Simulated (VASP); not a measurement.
# SrSb2H (Pmmm) in VASP: notebook, part 2 of 2

VASP 6.6.1. The steps go on from the part before.

## Step 3: Single point, PBE

This run uses another cell than the first one, of 37.49 Å³/atom.

INCAR reads:

```
SYSTEM = SrSb2H
PREC = Accurate ; ENCUT = 520
EDIFF = 1E-6 ; ISMEAR = 0
SIGMA = 0.1 ; LREAL = .False.
LASPH = .True. ; NELM = 100
ALGO = Normal ; ISIF = 2
LWAVE = .False. ; LCHARG = .True.
GGA = PE ; LELF = .True.
LVHAR = .True. ; NBANDS = 18
```

KPOINTS reads:

```
regular mesh
0
Gamma
  6 4 4
  0 0 0
```

POSCAR reads:

```
SrSb2H
1.0
    4.0661698476      0.0000000000      0.0000000000
    0.0000000000      6.4200160065      0.0000000000
    0.0000000000      0.0000000000      5.7445558726
Sr Sb H
1 2 1
Direct
    0.5000000000      0.0000000000      0.0000000000
    0.5000000000      0.5000000000      0.5000000000
    0.5000000000      0.5000000000      0.0000000000
    0.0000000000      0.5000000000      0.0000000000
```

Potentials or basis: VASP PAW PBE potentials, release 64 (Sr_sv, Sb, H).

The run is started by

```console
cat potpaw_PBE.64/Sr_sv/POTCAR potpaw_PBE.64/Sb/POTCAR potpaw_PBE.64/H/POTCAR > POTCAR
mpirun -np 1 vasp_std > vasp.out
```

OUTCAR:

```text
SYSTEM = SrSb2H
   PREC = Accurate
   ENCUT = 520
   EDIFF = 1E-6
   ISMEAR = 0
   LREAL = .False.
   LASPH = .True.
   NELM = 100
   ISIF = 2
   GGA = PE

 ion  position               nearest neighbor table
   1  0.500  0.000  0.000-   3 3.21   3 3.21   2 4.31   2 4.31   2 4.31   2 4.31
   2  0.500  0.500  0.500-   3 2.87   3 2.87   1 4.31   1 4.31   1 4.31   1 4.31
   3  0.500  0.500  0.000-   4 2.03   4 2.03   2 2.87   2 2.87   1 3.21   1 3.21
   4  0.000  0.500  0.000-   3 2.03   3 2.03

  LATTYP: Found a simple orthorhombic cell.
 ALAT       =     4.0661698476
 B/A-ratio  =     1.4127683023
 C/A-ratio  =     1.5788853509

  Lattice vectors:

 A1 = (  -4.0661698476,   0.0000000000,   0.0000000000)
 A2 = (   0.0000000000,   0.0000000000,   5.7445558726)
 A3 = (   0.0000000000,   6.4200160065,   0.0000000000)

Analysis of symmetry for initial positions (statically):
=====================================================================
 Subroutine PRICEL returns:
 Original cell was already a primitive cell.

 Routine SETGRP: Setting up the symmetry group for a
 simple orthorhombic supercell.

 Subroutine GETGRP returns: Found  8 space group operations
 (whereof  8 operations were pure point group operations)
 out of a pool of  8 trial point group operations.

The static configuration has the point symmetry D_2h.

Analysis of symmetry for dynamics (positions and initial velocities):
=====================================================================
 Subroutine PRICEL returns:
 Original cell was already a primitive cell.

 Routine SETGRP: Setting up the symmetry group for a
 simple orthorhombic supercell.

 Subroutine GETGRP returns: Found  8 space group operations
 (whereof  8 operations were pure point group operations)
 out of a pool of  8 trial point group operations.

The dynamic configuration has the point symmetry D_2h.

 Subroutine INISYM returns: Found  8 space group operations
 (whereof  8 operations are pure point group operations),
 and found     1 'primitive' translations

----------------------------------------------------------------------------------------

                                     Primitive cell

  volume of cell :     149.9609

  direct lattice vectors                    reciprocal lattice vectors
     4.066169848  0.000000000  0.000000000     0.245931684  0.000000000  0.000000000
     0.000000000  6.420016007  0.000000000     0.000000000  0.155762852  0.000000000
     0.000000000  0.000000000  5.744555873     0.000000000  0.000000000  0.174077861

  length of vectors
     4.066169848  6.420016007  5.744555873     0.245931684  0.155762852  0.174077861

  position of ions in fractional coordinates (direct lattice)
     0.500000000  0.000000000  0.000000000
     0.500000000  0.500000000  0.500000000
     0.500000000  0.500000000  0.000000000
     0.000000000  0.500000000  0.000000000

  ion indices of the primitive-cell ions
   primitive index   ion index
                 1           1
                 2           2
                 3           3
                 4           4

----------------------------------------------------------------------------------------

 KPOINTS: regular mesh

Automatic generation of k-mesh.
 Grid dimensions read from file:
 generate k-points for:    6    4    4

 Generating k-lattice:

  Cartesian coordinates                     Fractional coordinates (reciprocal lattice)
     0.040988614  0.000000000  0.000000000     0.166666667  0.000000000  0.000000000
     0.000000000  0.038940713  0.000000000     0.000000000  0.250000000  0.000000000
     0.000000000  0.000000000  0.043519465     0.000000000  0.000000000  0.250000000

  Length of vectors
     0.040988614  0.038940713  0.043519465

  Shift w.r.t. Gamma in fractional coordinates (k-lattice)
     0.000000000  0.000000000  0.000000000

 Subroutine IBZKPT returns following result:
 ===========================================

 Found     36 irreducible k-points:

 Following reciprocal coordinates:
            Coordinates               Weight
  0.000000  0.000000  0.000000      1.000000
  0.166667  0.000000  0.000000      2.000000
  0.333333  0.000000  0.000000      2.000000
  0.500000  0.000000  0.000000      1.000000
  0.000000  0.250000  0.000000      2.000000
  0.166667  0.250000  0.000000      4.000000
[... 16 lines left out ...]
  0.333333  0.500000  0.250000      4.000000
  0.500000  0.500000  0.250000      2.000000
 [... further k-points ...]
   k-points           NKPTS =     36   k-points in BZ     NKDIM =     36   number of bands    NBANDS=     18
   number of dos      NEDOS =    301   number of ions     NIONS =      4
   total plane-waves  NPLWV =  69120
   dimension x,y,z NGX =    30 NGY =   48 NGZ =   48
   dimension x,y,z NGXF=    60 NGYF=   96 NGZF=   96
   ions per type =               1   2   1
   NGX,Y,Z   is equivalent  to a cutoff of  12.27, 12.43, 13.89 a.u.
   NGXF,Y,Z  is equivalent  to a cutoff of  24.53, 24.86, 27.78 a.u.
 SYSTEM =  SrSb2H
   PREC   = accura    normal or accurate (medium, high low for compatibility)
   ISTART =      0    job   : 0-new  1-cont  2-samecut
   ICHARG =      2    charge: 1-file 2-atom 10-const
   ISPIN  =      1    spin polarized calculation?
   LNONCOLLINEAR =      F non collinear calculations
   LSORBIT =      F    spin-orbit coupling
   LASPH  =      T    aspherical Exc in radial PAW
   ENCUT  =  520.0 eV  38.22 Ry    6.18 a.u.   7.56 11.94 10.68*2*pi/ulx,y,z
   NELM   =    100;   NELMIN=  2; NELMDL= -5     # of ELM steps
   EDIFF  = 0.1E-05   stopping-criterion for ELM
   LREAL  =      F    real-space projection
[... 7 lines left out ...]
   TEBEG  =    0.0;   TEEND  =   0.0 temperature during run
   PSTRESS=    0.0 pullay stress
   NELECT =      21.0000    total number of electrons
   NUPDOWN=      -1.0000    fix difference up-down
   EMIN   =  10.00;   EMAX   =-10.00  energy-range for DOS
   EFERMI =   0.00;   METHOD = LEGACY
   ISMEAR =     0;   SIGMA  =   0.10  broadening in eV -4-tet -1-fermi 0-gaus
   EFERMI_NEDOS =   21; number of points for ismear=-14 and -15
   IALGO  =     38    algorithm
   IMIX   =      4    mixing-type and parameters
     AMIX     =   0.40;   BMIX     =  1.00
     AMIX_MAG =   1.60;   BMIX_MAG =  1.00
  volume/ion in A,a.u.               =      37.49       253.00
  Fermi-wavevector in a.u.,A,eV,Ry     =   0.850136  1.606525  9.833362  0.722732
  Thomas-Fermi vector in A             =   1.966066
   LORBIT       =      0    0 simple, 1 ext, 2 COOP (PROOUT), +10 PAW based schemes
   GGA     = PE    functional components
   LHFCALC =     F    Hartree Fock is set to
   AEXX    =    0.0000 exact exchange contribution
   IVDW    =     0    specifies the selected vdW correction
   LEPSILON=     F    determine dielectric tensor
   LRPA    =     F    only Hartree local field effects (RPA)
 non-spin polarized calculation
 Gauss-broadening in eV      SIGMA  =   0.10
  energy-cutoff  :      520.00
  volume of cell :      149.96
 maximum number of plane-waves:      4066
   NGX = 15   NGY = 23   NGZ = 21

 number of electron      20.9999997 magnetization

 Free energy of the ion-electron system (eV)
  ---------------------------------------------------
  ext. energy  EPLUGINS =         0.00000000
  ---------------------------------------------------
  free energy    TOTEN  =       -12.00249707 eV

  energy without entropy =      -11.98698302  energy(sigma->0) =      -11.99474005

 E-fermi :   2.6382     XC(G=0):  -7.4420

 val. band max:        2.6377734447   @ k =   0.0000   0.2500   0.2500
 cond. band min:       2.6457597729   @ k =   0.0000   0.2500   0.5000
 fundamental gap:      0.0079863282
 Fermi energy:         2.6381821429

 k-point     1 :       0.0000    0.0000    0.0000
  band No.  band energies     occupation
      1     -34.2757      2.00000
      2     -16.2851      2.00000
      3     -16.2834      2.00000
      4     -16.1633      2.00000
      5      -8.5065      2.00000
      6      -4.7966      2.00000
[... 10 lines left out ...]
     17       6.1813      0.00000
     18       6.4286      0.00000
[... 463 lines left out ...]
 k-point    24 :       0.5000    0.5000    0.2500
  band No.  band energies     occupation
      1     -34.2668      2.00000
      2     -16.4454      2.00000
      3     -16.2701      2.00000
      4     -16.1517      2.00000
      5      -7.2981      2.00000
      6      -5.0168      2.00000
[... 10 lines left out ...]
     17       7.1435      0.00000
     18       7.6150      0.00000

 [... further k-points ...]

------------------------ aborting loop because EDIFF is reached ----------------------------------------

  FORCE on cell =-STRESS in cart. coord.  units (eV):
  Direction    XX          YY          ZZ          XY          YZ          ZX
  --------------------------------------------------------------------------------------
  -------------------------------------------------------------------------------------
  Total        0.1388896     -0.1432524     -0.0261153      0.0000000      0.0000000      0.0000000
  in kB        1.4838920     -1.5305039     -0.2790151      0.0000000      0.0000000      0.0000000
  external PRESSURE =      -0.1085423 kB  Pullay stress =       0.0000000 kB

 VOLUME and BASIS-vectors are now :
 -----------------------------------------------------------------------------
  energy-cutoff  :      520.00
  volume of cell :      149.96
      direct lattice vectors                 reciprocal lattice vectors
     4.066169848  0.000000000  0.000000000     0.245931684  0.000000000  0.000000000
     0.000000000  6.420016007  0.000000000     0.000000000  0.155762852  0.000000000
     0.000000000  0.000000000  5.744555873     0.000000000  0.000000000  0.174077861

 POSITION                                       TOTAL-FORCE (eV/Angst)
 -----------------------------------------------------------------------------------
      2.03308      0.00000      0.00000         0.000000      0.000000      0.000000
      2.03308      3.21001      2.87228         0.000000      0.000000      0.000000
      2.03308      3.21001      0.00000         0.000000      0.000000      0.000000
      0.00000      3.21001      0.00000         0.000000      0.000000      0.000000
 -----------------------------------------------------------------------------------
    total drift:                                0.000000     -0.000000      0.000000

  FREE ENERGIE OF THE ION-ELECTRON SYSTEM (eV)
  ---------------------------------------------------
  free  energy   TOTEN  =       -12.0024970733 eV

  energy  without entropy=      -11.9869830237  energy(sigma->0) =      -11.99474005
```

OSZICAR:

```text
N       E                     dE             d eps       ncg     rms          rms(c)
DAV:   1     0.107732190649E+03    0.10773E+03   -0.80254E+03  1296   0.896E+02
DAV:   2    -0.285811293362E+01   -0.11059E+03   -0.10794E+03  1638   0.198E+02
DAV:   3    -0.124482455803E+02   -0.95901E+01   -0.95063E+01  2210   0.486E+01
DAV:   4    -0.126374717874E+02   -0.18923E+00   -0.18736E+00  1806   0.707E+00
DAV:   5    -0.126473944134E+02   -0.99226E-02   -0.99211E-02  1970   0.112E+00    0.119E+01
DAV:   6    -0.120901643565E+02    0.55723E+00   -0.87390E-01  1704   0.297E+00    0.746E+00
DAV:   7    -0.120269334895E+02    0.63231E-01   -0.10075E+00  1642   0.353E+00    0.177E+00
DAV:   8    -0.120011461658E+02    0.25787E-01   -0.35142E-01  1586   0.161E+00    0.948E-01
DAV:   9    -0.120021495616E+02   -0.10034E-02   -0.10626E-02  1580   0.508E-01    0.188E-01
DAV:  10    -0.120022159810E+02   -0.66419E-04   -0.22646E-03  1922   0.185E-01    0.112E-01
DAV:  11    -0.120024773396E+02   -0.26136E-03   -0.47730E-04  1478   0.116E-01    0.401E-02
DAV:  12    -0.120024860420E+02   -0.87024E-05   -0.75421E-05  1762   0.352E-02    0.149E-02
DAV:  13    -0.120024971178E+02   -0.11076E-04   -0.32314E-05  1466   0.259E-02    0.808E-03
DAV:  14    -0.120024970733E+02    0.44508E-07   -0.10932E-06  1578   0.552E-03
   1 F= -.12002497E+02 E0= -.11994740E+02  d E =-.155140E-01
```

stdout:

```text
POSCAR found type information on POSCAR SrSbH
 POSCAR found :  3 types and       4 ions
 scaLAPACK will be used
 LDA part: xc-table for (Slater+PW92), standard interpolation
 POSCAR, INCAR and KPOINTS ok, starting setup
 FFT: planning ... GRIDC
 FFT: planning ... GRID_SOFT
 FFT: planning ... GRID
 WAVECAR not read
 entering main loop
```

Wall time 3.1 min (1 thread of Intel Xeon 8259CL, shared host); peak memory 0.31 GiB.

What came out:

```yaml
Free_energy: -12.0025 eV
Pressure: 0.0 GPa
Band_gap_on_the_k_mesh: zero (an odd number of electrons rules out a gap without spin polarisation)
```

Caveat: spin-orbit coupling is left out, which moves the levels of the heavy elements; an odd number of electrons without spin polarisation forces a metal; a magnetic or distorted state may lie lower.
